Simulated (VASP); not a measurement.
A run of VASP 6.6.1:

Contents of POSCAR:

```
GaP
1.0
    0.0000000000      2.8615125000      2.7252500000
    2.8615125000      0.0000000000      2.7252500000
    2.8615125000      2.8615125000      0.0000000000
Ga P
1 1
Direct
    0.0000000000      0.0000000000      0.0000000000
    0.7500000000      0.7500000000      0.7500000000
```

Contents of INCAR.step1:

```
PREC = Accurate ; ENCUT = 520
ISMEAR = 0 ; SIGMA = 0.05
LREAL = False ; LASPH = True
NELM = 80 ; NBANDS = 16
GGA = PE ; ALGO = Normal
EDIFF = 1E-4 ; LWAVE = True
LCHARG = False
```

The input INCAR.step2:

```
PREC = Accurate ; ENCUT = 520
EDIFF = 1E-6 ; ISMEAR = 0
SIGMA = 0.05 ; LREAL = False
LASPH = True ; NELM = 80
ALGO = Normal ; ISIF = 2
LWAVE = False ; LCHARG = False
METAGGA = R2SCAN ; LMIXTAU = True
NBANDS = 16 ; ISTART = 1
```

File KPOINTS:

```
Automatic mesh
0
Gamma
  8 8 8
```

Potentials or basis: VASP PAW PBE potentials, release 64 (Ga_d, P).

Run with:

```bash
$ cat potpaw_PBE.64/Ga_d/POTCAR potpaw_PBE.64/P/POTCAR > POTCAR
$ cp INCAR.step1 INCAR
$ mpirun -np 1 vasp_std > vasp.out
$ cp INCAR.step2 INCAR
$ mpirun -np 1 vasp_std > vasp.out
```

Hardware: 1 thread of Intel(R) Xeon(R) Platinum 8488C (Sapphire Rapids) (shared host).

Problem. How long does it take, and how much memory?

Solution. Wall time 94 s on 1 thread of Intel(R) Xeon(R) Platinum 8488C (Sapphire Rapids), on a shared host, peak memory 0.19 GiB. Counts: k points 59.
